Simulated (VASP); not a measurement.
A run of VASP 6.6.1:

File POSCAR:

```
InAs
1.0
    0.0000000000      2.8773040000      2.8773040000
    2.8773040000      0.0000000000      2.8773040000
    2.8773040000      2.8773040000      0.0000000000
In As
1 1
Direct
    0.5000000000      0.5000000000      0.5000000000
    0.0000000000      0.0000000000      0.0000000000
```

File INCAR.step1:

```
SYSTEM = InAs
  ALGO = Normal
  EDIFF = 1E-5
  ENCUT = 520
  GGA = PE
  ISIF = 2
  ISMEAR = -1
  LASPH = .True.
  LCHARG = .False.
  LREAL = .False.
  LWAVE = .True.
  NBANDS = 16
  NELM = 80
  PREC = Accurate
  SIGMA = 0.05
```

File INCAR.step2:

```
SYSTEM = InAs
  AEXX = 0.25
  ALGO = Normal
  EDIFF = 1E-7
  ENCUT = 520
  GGA = PS
  HFSCREEN = 0.207
  ISIF = 2
  ISMEAR = -1
  ISTART = 1
  LASPH = .True.
  LCHARG = .False.
  LHFCALC = .True.
  LREAL = .False.
  LWAVE = .False.
  NBANDS = 16
  NELM = 80
  PREC = Accurate
  PRECFOCK = Normal
  SIGMA = 0.05
```

Contents of KPOINTS:

```
k-points
0
Gamma
  4 4 4
  0 0 0
```

Potentials or basis: VASP PAW PBE potentials, release 64 (In_d, As).

Command:

```bash
$ cat potpaw_PBE.64/In_d/POTCAR potpaw_PBE.64/As/POTCAR > POTCAR
$ cp INCAR.step1 INCAR
$ mpirun -np 1 vasp_std > vasp.out
$ cp INCAR.step2 INCAR
$ mpirun -np 1 vasp_std > vasp.out
```

Hardware: 1 thread of Intel(R) Xeon(R) Platinum 8488C (Sapphire Rapids) (shared host).

**Question.** How long does it take, and how much memory?

**Answer.** Wall time 5.9 min on 1 thread of Intel(R) Xeon(R) Platinum 8488C (Sapphire Rapids) (shared host), peak memory 0.27 GiB. Counts: k points 8.
